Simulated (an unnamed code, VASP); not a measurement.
**One calculation of Ga2AsP, two programs**

Contents of POSCAR:

```
Ga2AsP
1.0
    3.7272920778      0.0000000000      0.0000000000
    0.0000000000      3.7272920778      0.0000000000
    0.0000000000      0.0000000000      5.7917950785
P Ga As
1 2 1
Direct
    0.0000000000      0.0000000000      0.0000000000
    0.0000000000      0.5000000000      0.7585251816
    0.5000000000      0.0000000000      0.2414748184
    0.5000000000      0.5000000000      0.5000000000
```

The input INCAR.step1:

```
ALGO = Normal
EDIFF = 1E-5
ENCUT = 520
GGA = PE
ISIF = 2
ISMEAR = 0
LASPH = T
LCHARG = F
LREAL = F
LWAVE = T
NBANDS = 26
NELM = 100
PREC = Accurate
SIGMA = 0.01
```

Contents of INCAR.step2:

```
ALGO = Normal
EDIFF = 1E-7
ENCUT = 520
GGA = PE
HFSCREEN = 0.2079
ISIF = 2
ISMEAR = 0
ISTART = 1
LASPH = T
LCHARG = F
LHFCALC = T
LREAL = F
LWAVE = F
NBANDS = 26
NELM = 100
PREC = Accurate
PRECFOCK = Normal
SIGMA = 0.01
```

KPOINTS

```
k-points
0
Gamma
  4 4 4
```

Input for the unnamed code:

```yaml
crystal:
  lattice:
    - [3.7272920778, 0.0, 0.0]
    - [0.0, 3.7272920778, 0.0]
    - [0.0, 0.0, 5.7917950785]
  atoms:
    - { symbol: P, position: [0.0, 0.0, 0.0] }
    - { symbol: Ga, position: [0.0, 0.5, 0.7585251816] }
    - { symbol: As, position: [0.5, 0.5, 0.5] }
    - { symbol: Ga, position: [0.5, 0.0, 0.2414748184] }
kpoints:
  mp_grid: { grid: [4, 4, 4] }
  band_path:
    path:
      - [0.0, 0.0, 0.0]
      - [0.0, 0.5, 0.0]
      - [0.5, 0.5, 0.0]
      - [0.0, 0.0, 0.5]
      - [0.0, 0.5, 0.5]
      - [0.5, 0.5, 0.5]
    npoints: 1
hamiltonian:
  xc: hse06
scf:
  occupations: { method: fixed }
  n_extra_bands: 5
output:
  forces: true
  stress: true
  eigenvalues: true
```

Change from the starting cell: epitaxial_xy strain -5.2%.

Alike in both runs: task single point; functional HSE06; k mesh 4 × 4 × 4; no spin polarisation.

|  | VASP | unnamed code |
| --- | --- | --- |
| version | VASP 6.6.1 | unnamed code |
| potentials or method | VASP PAW PBE potentials, release 64 (P, Ga_d, As) | plane waves, PAW |
| plane-wave cutoff (eV) | 520 | 420 |
| occupations | gaussian, width 0.01 eV | fixed |
| valence electrons in the cell | 36 | 46 |

|  | VASP | unnamed code | unnamed code less VASP |
| --- | --- | --- | --- |
| gap on the k mesh at the Fermi level (eV) | 1.31 | 1.31 | -0.006 |
| pressure (GPa) | 6.5 | 6.7 | +0.22 |
| rms of the force components (eV/Å) | 0.002 | 0.003 | +0.0006 |

VASP's potentials hold 36 valence electrons a cell and the unnamed code's 46, so a difference there can come from the potentials and not from the codes. The unnamed code's warnings: stress exchange threshold loose, stress scf threshold loose.

The k mesh is coarse, so the values compare programs but aren't converged.

Cost of the runs:

|  | unnamed code | VASP |
| --- | --- | --- |
| wall time | 70 s | not given |
| run on | 4 threads | 1 core |
| processor | Arm Neoverse N1 | AMD EPYC 9R45 (Zen 5) |
| launch command | `dft run input.yaml --threads 4 --pin off --max-ram 3686MiB --backend cpu --events-out ev --progress --plain --runs-dir out` | `mpirun -np 1 vasp_std > vasp.out` |

Each run was timed once on a shared host, so it is rough. A time includes anything else that the run computed. The unnamed code was a development build.
